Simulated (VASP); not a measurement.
# GaN (P6_3mc) in VASP: single point with LDA

Aim: the single point of GaN with LDA.

Program: VASP 6.6.1. These are calculated values, not measurements. Logs are shortened: lines on timing, memory, paths and dates and some standing lists are left out, and cuts for length are marked.

## (1) The cell of the first run

Symmetry: P6_3mc, No. 186, hexagonal system. The conventional cell has a = 3.152 Å, b = 3.152 Å, c = 5.138 Å, α = 90.00°, β = 90.00°, γ = 120.00°. Ga (site symmetry 3m) has 4 N at 1.93 Å within 2.6 Å. N (site symmetry 3m) has 4 Ga at 1.93 Å within 2.6 Å.

## (2) Single point, LDA

INCAR reads:

```
SYSTEM = GaN
  PREC = Accurate
  ENCUT = 1330
  EDIFF = 1E-6
  ISMEAR = 0
  SIGMA = 0.01
  LREAL = .False.
  LASPH = .True.
  NELM = 120
  ALGO = Normal
  ISIF = 2
  LWAVE = .False.
  LCHARG = .True.
  GGA = CA
  LELF = .True.
  LVHAR = .True.
  NBANDS = 26
  GGA_COMPAT = .False.
```

KPOINTS reads:

```
regular mesh
0
Gamma
  10 10 6
  0 0 0
```

POSCAR reads:

```
GaN
1.0
    3.1516554573      0.0000000000      0.0000000000
   -1.5758277286      2.7294136900      0.0000000000
    0.0000000000      0.0000000000      5.1381648742
Ga N
2 2
Direct
    0.3333333333      0.6666666667      0.0001958068
    0.6666666667      0.3333333333      0.5001958068
    0.3333333333      0.6666666667      0.3766041932
    0.6666666667      0.3333333333      0.8766041932
```

Potentials or basis: VASP PAW LDA potentials, release 64 (Ga_d, N_h).

Launch:

```bash
cat potpaw_LDA.64/Ga_d/POTCAR potpaw_LDA.64/N_h/POTCAR > POTCAR
mpirun -np 1 vasp_std > vasp.out
```

OUTCAR:

```text
SYSTEM = GaN
   PREC = Accurate
   ENCUT = 1330
   EDIFF = 1E-6
   ISMEAR = 0
   LREAL = .False.
   LASPH = .True.
   NELM = 120
   ISIF = 2
   GGA = CA

 ion  position               nearest neighbor table
   1  0.333  0.667  0.000-   4 1.93   4 1.93   4 1.93   3 1.93
   2  0.667  0.333  0.500-   3 1.93   3 1.93   3 1.93   4 1.93
   3  0.333  0.667  0.377-   2 1.93   2 1.93   2 1.93   1 1.93
   4  0.667  0.333  0.877-   1 1.93   1 1.93   1 1.93   2 1.93

  LATTYP: Found a hexagonal cell.
 ALAT       =     3.1516554573
 C/A-ratio  =     1.6303066575

  Lattice vectors:

 A1 = (   3.1516554573,   0.0000000000,   0.0000000000)
 A2 = (  -1.5758277286,   2.7294136900,   0.0000000000)
 A3 = (   0.0000000000,   0.0000000000,   5.1381648742)

Analysis of symmetry for initial positions (statically):
=====================================================================
 Subroutine PRICEL returns:
 Original cell was already a primitive cell.

 Routine SETGRP: Setting up the symmetry group for a
 hexagonal supercell.

 Subroutine GETGRP returns: Found 12 space group operations
 (whereof  6 operations were pure point group operations)
 out of a pool of 24 trial point group operations.

The static configuration has the point symmetry C_3v.
 The point group associated with its full space group is C_6v.

Analysis of symmetry for dynamics (positions and initial velocities):
=====================================================================
 Subroutine PRICEL returns:
 Original cell was already a primitive cell.

 Routine SETGRP: Setting up the symmetry group for a
 hexagonal supercell.

 Subroutine GETGRP returns: Found 12 space group operations
 (whereof  6 operations were pure point group operations)
 out of a pool of 24 trial point group operations.

The dynamic configuration has the point symmetry C_3v.
 The point group associated with its full space group is C_6v.

 Subroutine INISYM returns: Found 12 space group operations
 (whereof  6 operations are pure point group operations),
 and found     1 'primitive' translations

----------------------------------------------------------------------------------------

                                     Primitive cell

  volume of cell :      44.1994

  direct lattice vectors                    reciprocal lattice vectors
     3.151655457  0.000000000  0.000000000     0.317293566  0.183189526  0.000000000
    -1.575827729  2.729413690  0.000000000     0.000000000  0.366379052  0.000000000
     0.000000000  0.000000000  5.138164874     0.000000000  0.000000000  0.194622015

  length of vectors
     3.151655457  3.151655457  5.138164874     0.366379052  0.366379052  0.194622015

  position of ions in fractional coordinates (direct lattice)
     0.333333333  0.666666667  0.000195807
     0.666666667  0.333333333  0.500195807
     0.333333333  0.666666667  0.376604193
     0.666666667  0.333333333  0.876604193

  ion indices of the primitive-cell ions
   primitive index   ion index
                 1           1
                 2           2
                 3           3
                 4           4

----------------------------------------------------------------------------------------

 KPOINTS: regular mesh

Automatic generation of k-mesh.
 Grid dimensions read from file:
 generate k-points for:   10   10    6

 Generating k-lattice:

  Cartesian coordinates                     Fractional coordinates (reciprocal lattice)
     0.031729357  0.018318953  0.000000000     0.100000000  0.000000000  0.000000000
     0.000000000  0.036637905  0.000000000     0.000000000  0.100000000  0.000000000
     0.000000000  0.000000000  0.032437002     0.000000000  0.000000000  0.166666667

  Length of vectors
     0.036637905  0.036637905  0.032437002

  Shift w.r.t. Gamma in fractional coordinates (k-lattice)
     0.000000000  0.000000000  0.000000000

 Subroutine IBZKPT returns following result:
 ===========================================

 Found     56 irreducible k-points:

 Following reciprocal coordinates:
            Coordinates               Weight
  0.000000  0.000000  0.000000      1.000000
  0.100000 -0.000000  0.000000      6.000000
  0.200000 -0.000000  0.000000      6.000000
  0.300000 -0.000000  0.000000      6.000000
  0.400000 -0.000000  0.000000      6.000000
  0.500000 -0.000000  0.000000      3.000000
[... 16 lines left out ...]
  0.300000  0.100000  0.166667     24.000000
  0.400000  0.100000  0.166667     24.000000
 [... further k-points ...]
   k-points           NKPTS =     56   k-points in BZ     NKDIM =     56   number of bands    NBANDS=     26
   number of dos      NEDOS =    301   number of ions     NIONS =      4
   total plane-waves  NPLWV = 102400
   dimension x,y,z NGX =    40 NGY =   40 NGZ =   64
   dimension x,y,z NGXF=    80 NGYF=   80 NGZF=  128
   ions per type =               2   2
   NGX,Y,Z   is equivalent  to a cutoff of  21.10, 21.10, 20.71 a.u.
   NGXF,Y,Z  is equivalent  to a cutoff of  42.20, 42.20, 41.41 a.u.
 SYSTEM =  GaN
   PREC   = accura    normal or accurate (medium, high low for compatibility)
   ISTART =      0    job   : 0-new  1-cont  2-samecut
   ICHARG =      2    charge: 1-file 2-atom 10-const
   ISPIN  =      1    spin polarized calculation?
   LNONCOLLINEAR =      F non collinear calculations
   LSORBIT =      F    spin-orbit coupling
   LASPH  =      T    aspherical Exc in radial PAW
   ENCUT  = 1330.0 eV  97.75 Ry    9.89 a.u.   9.37  9.37 15.28*2*pi/ulx,y,z
   NELM   =    120;   NELMIN=  2; NELMDL= -5     # of ELM steps
   EDIFF  = 0.1E-05   stopping-criterion for ELM
   LREAL  =      F    real-space projection
   EDIFFG = 0.1E-04   stopping-criterion for IOM
   NSW    =      0    number of steps for IOM
   IBRION =     -1    ionic relax: 0-MD 1-quasi-New 2-CG
   NFREE  =      0    steps in history (QN), initial steepest desc. (CG)
   ISIF   =      2    stress and relaxation
   ISYM   =      2    0-nonsym 1-usesym 2-fastsym
   POTIM  = 0.5000    time-step for ionic-motion
   TEBEG  =    0.0;   TEEND  =   0.0 temperature during run
   PSTRESS=    0.0 pullay stress
   NELECT =      36.0000    total number of electrons
   NUPDOWN=      -1.0000    fix difference up-down
   EMIN   =  10.00;   EMAX   =-10.00  energy-range for DOS
   EFERMI =   0.00;   METHOD = LEGACY
   ISMEAR =     0;   SIGMA  =   0.01  broadening in eV -4-tet -1-fermi 0-gaus
   EFERMI_NEDOS =   21; number of points for ismear=-14 and -15
   IALGO  =     38    algorithm
   IMIX   =      4    mixing-type and parameters
     AMIX     =   0.40;   BMIX     =  1.00
     AMIX_MAG =   1.60;   BMIX_MAG =  1.00
  volume/ion in A,a.u.               =      11.05        74.57
  Fermi-wavevector in a.u.,A,eV,Ry     =   1.528869  2.889144 31.802809  2.337441
  Thomas-Fermi vector in A             =   2.636568
   LORBIT       =      0    0 simple, 1 ext, 2 COOP (PROOUT), +10 PAW based schemes
   GGA     = CA    functional components
   LHFCALC =     F    Hartree Fock is set to
   AEXX    =    0.0000 exact exchange contribution
   IVDW    =     0    specifies the selected vdW correction
   LEPSILON=     F    determine dielectric tensor
   LRPA    =     F    only Hartree local field effects (RPA)
 non-spin polarized calculation
 Gauss-broadening in eV      SIGMA  =   0.01
  energy-cutoff  :     1330.00
  volume of cell :       44.20
 maximum number of plane-waves:      4914
 NGX is ok and might be reduce to    40

 number of electron      36.0000000 magnetization

 Free energy of the ion-electron system (eV)
  ---------------------------------------------------
  ext. energy  EPLUGINS =         0.00000000
  ---------------------------------------------------
  free energy    TOTEN  =       -27.91654898 eV

  energy without entropy =      -27.91654898  energy(sigma->0) =      -27.91654898

 E-fermi :   5.8175     XC(G=0): -12.3146

 val. band max:        5.7608197427   @ k =   0.0000   0.0000   0.0000
 cond. band min:       7.9091189083   @ k =   0.0000   0.0000   0.0000
 fundamental gap:      2.1482991657
 Fermi energy:         5.8174840497

 k-point     1 :       0.0000    0.0000    0.0000
  band No.  band energies     occupation
      1     -10.3817      2.00000
      2      -9.4005      2.00000
      3      -7.8270      2.00000
      4      -7.8096      2.00000
      5      -7.8096      2.00000
      6      -7.7425      2.00000
[... 18 lines left out ...]
     25      17.5429      0.00000
     26      17.5429      0.00000

 k-point     2 :       0.1000   -0.0000    0.0000
  band No.  band energies     occupation
      1     -10.2759      2.00000
      2      -9.3739      2.00000
      3      -7.8163      2.00000
      4      -7.7939      2.00000
      5      -7.7785      2.00000
      6      -7.7304      2.00000
[... 18 lines left out ...]
     25      17.1018      0.00000
     26      17.7668      0.00000

 k-point     3 :       0.2000   -0.0000    0.0000
  band No.  band energies     occupation
      1     -10.0009      2.00000
      2      -9.3148      2.00000
      3      -7.7817      2.00000
      4      -7.7596      2.00000
      5      -7.7063      2.00000
      6      -7.6644      2.00000
[... 18 lines left out ...]
     25      17.2593      0.00000
     26      18.2520      0.00000

 k-point     4 :       0.3000   -0.0000    0.0000
  band No.  band energies     occupation
      1      -9.6856      2.00000
      2      -9.2621      2.00000
      3      -7.7568      2.00000
      4      -7.7347      2.00000
      5      -7.6557      2.00000
      6      -7.5956      2.00000
[... 18 lines left out ...]
     25      17.2431      0.00000
     26      18.9246      0.00000
[... 496 lines left out ...]
      1      -9.7312      2.00000
      2      -9.2876      2.00000
      3      -7.7531      2.00000
      4      -7.7440      2.00000
      5      -7.6824      2.00000
      6      -7.6514      2.00000
[... 18 lines left out ...]
     25      16.8848      0.00000
     26      18.4900      0.00000

 k-point    23 :       0.3000    0.1000    0.1667
  band No.  band energies     occupation
      1      -9.4944      2.00000
      2      -9.2442      2.00000
      3      -7.7495      2.00000
      4      -7.7283      2.00000
      5      -7.6482      2.00000
      6      -7.5857      2.00000
[... 18 lines left out ...]
     25      17.1688      0.00000
     26      18.9143      0.00000

 k-point    24 :       0.4000    0.1000    0.1667
  band No.  band energies     occupation
      1      -9.3778      2.00000
      2      -9.2270      2.00000
      3      -7.7596      2.00000
      4      -7.7212      2.00000
      5      -7.6317      2.00000
      6      -7.5862      2.00000
[... 18 lines left out ...]
     25      17.7739      0.00000
     26      19.2507      0.00000

 [... further k-points ...]

------------------------ aborting loop because EDIFF is reached ----------------------------------------

  FORCE on cell =-STRESS in cart. coord.  units (eV):
  Direction    XX          YY          ZZ          XY          YZ          ZX
  --------------------------------------------------------------------------------------
  -------------------------------------------------------------------------------------
  Total        0.3475794      0.3475794      0.3438340      0.0000000      0.0000000      0.0000000
  in kB       12.5993586     12.5993586     12.4635916      0.0000000      0.0000000      0.0000000
  external PRESSURE =      12.5541029 kB  Pullay stress =       0.0000000 kB

 VOLUME and BASIS-vectors are now :
 -----------------------------------------------------------------------------
  energy-cutoff  :     1330.00
  volume of cell :       44.20
      direct lattice vectors                 reciprocal lattice vectors
     3.151655457  0.000000000  0.000000000     0.317293566  0.183189526  0.000000000
    -1.575827729  2.729413690  0.000000000     0.000000000  0.366379052  0.000000000
     0.000000000  0.000000000  5.138164874     0.000000000  0.000000000  0.194622015

 POSITION                                       TOTAL-FORCE (eV/Angst)
 -----------------------------------------------------------------------------------
     -0.00000      1.81961      0.00101         0.000000      0.000000      0.001227
      1.57583      0.90980      2.57009        -0.000000      0.000000      0.001227
     -0.00000      1.81961      1.93505        -0.000000     -0.000000     -0.001227
      1.57583      0.90980      4.50414         0.000000      0.000000     -0.001227
 -----------------------------------------------------------------------------------
    total drift:                               -0.000000      0.000000      0.000228

  FREE ENERGIE OF THE ION-ELECTRON SYSTEM (eV)
  ---------------------------------------------------
  free  energy   TOTEN  =       -27.9165489847 eV

  energy  without entropy=      -27.9165489847  energy(sigma->0) =      -27.91654898
```

Run time: 3 min. Hardware: 1 thread of Intel Xeon Platinum 8488C (Sapphire Rapids), shared host; peak memory 0.4 GiB.

What came out:

```yaml
Free_energy: -27.9165 eV
Pressure: 1.3 GPa
Band_gap_on_the_k_mesh: 2.15 eV
```
